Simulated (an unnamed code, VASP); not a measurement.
Two plane-wave programs on ZrAl2N3

```
Zr Al N
1.0
    -1.66977    1.66977    7.08424
     1.66977   -1.66977    7.08424
     1.66977    1.66977   -7.08424
Zr Al N
1 2 3
Cartesian
  0.0000 0.0000 7.0842
  0.0000 0.0000 11.8071
  0.0000 0.0000 2.3614
  0.0000 0.0000 9.4456
  0.0000 0.0000 4.7228
  0.0000 0.0000 0.0000
```

Alike in both runs: task relaxation of cell and atoms; functional PBE; k mesh 8 × 8 × 8; occupations gaussian, width 0.1 eV; no spin polarisation.

|  | VASP | unnamed code |
| --- | --- | --- |
| version | VASP 6.6.1 | unnamed code |
| potentials or method | VASP PAW PBE potentials, release 64 (Zr_sv, Al, N), cutoff 600 eV | scalar-relativistic, plane waves, PAW |
| valence electrons in the cell | 33 | 33 |

The unnamed code gave:

```
gap on the k mesh at the Fermi level, each at its own relaxed structure (eV) : none
relaxed volume (Å³/atom)                                                     : 10.10
relaxed length of the cell vector where the two differ most in proportion (Å)              : 6.781
```

Task: What did VASP give for the same quantities?

Result: gap on the k mesh at the Fermi level, each at its own relaxed structure (eV): none; relaxed volume (Å³/atom): 10.09; relaxed length of the cell vector where the two differ most in proportion (Å): 6.777.

A gap of «none» marks a metal or a gap that the smearing closes.

Noted on VASP's run: the volume moved by over 15 %.

Cost of the runs:

- unnamed code: 143 s of wall time on 1 thread of an Intel Xeon at 2.5 GHz (Skylake/Cascade Lake), started by `dft run input.yaml --threads 1 --pin off --max-ram 2560MiB --backend cpu --events-out ev --progress --plain --runs-dir out`.

Each time is that of a single run on a host shared with other jobs, which can slow it. The unnamed code's time covers its whole relaxation, of 8 steps. The unnamed code was a development build.
